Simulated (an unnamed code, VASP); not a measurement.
This is a calculation of Sb for VASP 6.6.1.

POSCAR

```
Sb
1.0
    3.3545324186      0.0000000000      0.0000000000
   -1.6772662093      2.9051102923      0.0000000000
    0.0000000000      0.0000000000      5.4701606500
Sb
2
Direct
    0.6666666667      0.3333333333      0.7500000000
    0.3333333333      0.6666666667      0.2500000000
```

Contents of INCAR.step1:

```
PREC = Accurate ; ENCUT = 520
EDIFF = 1E-5 ; ISMEAR = -1
SIGMA = 0.05 ; LREAL = F
LASPH = T ; NELM = 100
ALGO = Normal ; ISIF = 2
LWAVE = T ; NBANDS = 12
GGA = PE
```

INCAR.step2

```
PREC = Accurate ; ENCUT = 520
EDIFF = 1E-6 ; ISMEAR = -1
SIGMA = 0.05 ; LREAL = F
LASPH = T ; NELM = 100
ALGO = Normal ; ISIF = 2
LWAVE = F ; LCHARG = T
GGA = PE ; LHFCALC = T
HFSCREEN = 0.2079 ; PRECFOCK = Normal
LELF = T ; LVHAR = T
NBANDS = 12 ; ISTART = 1
```

KPOINTS

```
Automatic mesh
0
Gamma
  6 6 4
```

Potentials or basis: VASP PAW PBE potentials, release 64 (Sb).

Launch:

```bash
$ cat potpaw_PBE.64/Sb/POTCAR > POTCAR
$ cp INCAR.step1 INCAR
$ mpirun -np 1 vasp_std > vasp.out
$ cp INCAR.step2 INCAR
$ mpirun -np 1 vasp_std > vasp.out
```

**Question.** Translate it to the unnamed code. Potentials there: unnamed-code PAW.

**Answer.** As run (the cutoff follows the program's own potentials):

File input:

```
crystal:
  lattice:
    - [3.3545324186, 0.0, 0.0]
    - [-1.6772662093, 2.9051102923, 0.0]
    - [0.0, 0.0, 5.47016065]
  atoms:
    - { symbol: Sb, position: [0.6666666667, 0.3333333333, 0.75] }
    - { symbol: Sb, position: [0.3333333333, 0.6666666667, 0.25] }
hamiltonian:
  xc: hse06
  pseudopotentials: { kind: paw }
kpoints:
  mp_grid: { grid: [6, 6, 4] }
scf:
  occupations: { method: fermi_dirac, width: 0.05 }
output:
  forces: true
  stress: true
  eigenvalues: true
```

Both were run:

|  | VASP | unnamed code | unnamed code less VASP |
| --- | --- | --- | --- |
| gap on the k mesh at the Fermi level (eV) | none | none | - |
| pressure (GPa) | -1.5 | -0.4 | +1.10 |
| traceless stress, the component that is largest in VASP (GPa) | 4.13 | 4.18 | +0.045 |

A gap of «none» marks a metal or a gap that the smearing closes. VASP's potentials hold 10 valence electrons a cell and the unnamed code's 30, so a difference there can come from the potentials and not from the codes.

The k mesh is coarse, so the values compare programs but aren't converged. Spin-orbit coupling is off throughout.

How long it took:

- unnamed code: 22 s of wall time on 1 NVIDIA H100 GPU, with 2 threads of an AMD EPYC 7R13 (Zen 3).

Each run was timed once on a host shared with other jobs, which can slow it. A run may also have computed things that aren't shown. The unnamed code was a development build. These times show the scale of the cost.
